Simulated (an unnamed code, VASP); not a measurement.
**CaF2: VASP beside the unnamed code**

INCAR

```
PREC = Accurate
ENCUT = 600
EDIFF = 1E-6
ISMEAR = 0
SIGMA = 0.01
LREAL = False
LASPH = True
NELM = 120
ALGO = Normal
ISIF = 2
LWAVE = False
LCHARG = False
GGA = PE
NBANDS = 19
GGA_COMPAT = False
```

Contents of KPOINTS:

```
regular mesh
0
Gamma
  6 6 6
```

Contents of POSCAR:

```
CaF2
1.0
    0.0000000000      2.7821980508      2.7821980508
    2.7821980508      0.0000000000      2.7821980508
    2.7821980508      2.7821980508      0.0000000000
Ca F
1 2
Direct
    0.0000000000      0.0000000000      0.0000000000
    0.2500000000      0.2500000000      0.2500000000
    0.7500000000      0.7500000000      0.7500000000
```

Input for the unnamed code:

```yaml
crystal:
  lattice:
    - [0.0, 2.7821980508, 2.7821980508]
    - [2.7821980508, 0.0, 2.7821980508]
    - [2.7821980508, 2.7821980508, 0.0]
  atoms:
    - { symbol: Ca, position: [0.0, 0.0, 0.0] }
    - { symbol: F, position: [0.25, 0.25, 0.25] }
    - { symbol: F, position: [0.75, 0.75, 0.75] }
kpoints:
  mp_grid: { grid: [6, 6, 6] }
hamiltonian:
  xc: pbe
scf:
  occupations: { method: fixed }
  n_extra_bands: 4
output:
  forces: true
  stress: true
  eigenvalues: true
```

Alike in both runs: task single point; functional PBE; k mesh 6 × 6 × 6; no spin polarisation.

|  | VASP | unnamed code |
| --- | --- | --- |
| version | VASP 6.6.1 | unnamed code |
| potentials or method | VASP PAW PBE potentials, release 64 (Ca_sv, F) | plane waves, PAW |
| plane-wave cutoff (eV) | 600 | 420 |
| occupations | gaussian, width 0.01 eV | fixed |
| valence electrons in the cell | 24 | 24 |

```csv
,VASP,unnamed code,unnamed code less VASP
gap on the k mesh at the Fermi level (eV),6.96,6.98,+0.019
pressure (GPa),-2.0,-2.1,-0.14
```

Run times:

|  | VASP | unnamed code |
| --- | --- | --- |
| wall time | not given | 0.77 s |
| run on | 1 core | 2 threads |
| processor | Intel Xeon 8259CL | Intel Xeon Platinum 8259CL (Skylake/Cascade Lake) |
| launch command | `mpirun -np 1 vasp_std > vasp.out` | `dft run input.yaml --threads 2 --pin off --max-ram 3686MiB --backend cpu --events-out ev --progress --plain --runs-dir out` |

Each run was timed once on a host shared with other jobs, which can slow it. A time includes anything else that the run computed. The unnamed code was a development build. These times show the scale of the cost.
